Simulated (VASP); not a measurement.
## BN: single point with r2SCAN

The system is BN.

```
B N
1.0
     2.50094    0.00000    0.00000
    -1.25047    2.16588    0.00000
     0.00000    0.00000    6.87212
B N
2 2
Direct
  0.33333 0.66667 0.25000
  0.66667 0.33333 0.75000
  0.33333 0.66667 0.75000
  0.66667 0.33333 0.25000
```

```
Program             : VASP 6.6.1
Task                : single point
Functional          : r2SCAN
Potentials or basis : VASP PAW PBE potentials, release 64 (B, N)
Cutoff              : 660 eV
k mesh              : 16 × 16 × 6
Occupations         : fermi-dirac, width 0.08 eV
Spin                : no spin polarisation
```

```
Pressure               : 0.4 GPa
Band gap on the k mesh : 4.89 eV (least direct gap 5.40 eV)
```

Stress tensor (GPa, compression positive):
```
 0.69  0.00  0.00
 0.00  0.69  0.00
 0.00  0.00 -0.13
```

Levels at points of the mesh, in eV from the valence-band top:
```csv
k point,band 4,band 5,band 6,band 7,band 8,band 9,band 10,band 11,band 12,band 13
"(0.00, 0.00, 0.00)",-4.44,-1.38,-1.38,-1.36,-1.36,5.37,10.58,12.31,12.31,12.41
"(0.50, 0.00, 0.00)",-9.25,-4.32,-4.27,-1.38,-0.54,4.89,6.16,10.18,10.69,13.10
"(0.00, 0.00, 0.50)",-5.46,-1.37,-1.37,-1.37,-1.37,7.67,7.67,12.36,12.36,12.36
"(0.50, 0.00, 0.50)",-9.28,-4.30,-4.30,-0.95,-0.95,5.33,5.33,10.61,10.61,14.09
```

Wall time 5.8 min on 1 thread of Intel Xeon 8481C, with other jobs on the host, peak memory 0.24 GiB.

Caveat: the PAW data sets were made with another functional, which shifts forces and pressure a little. A k mesh can miss the band edges.
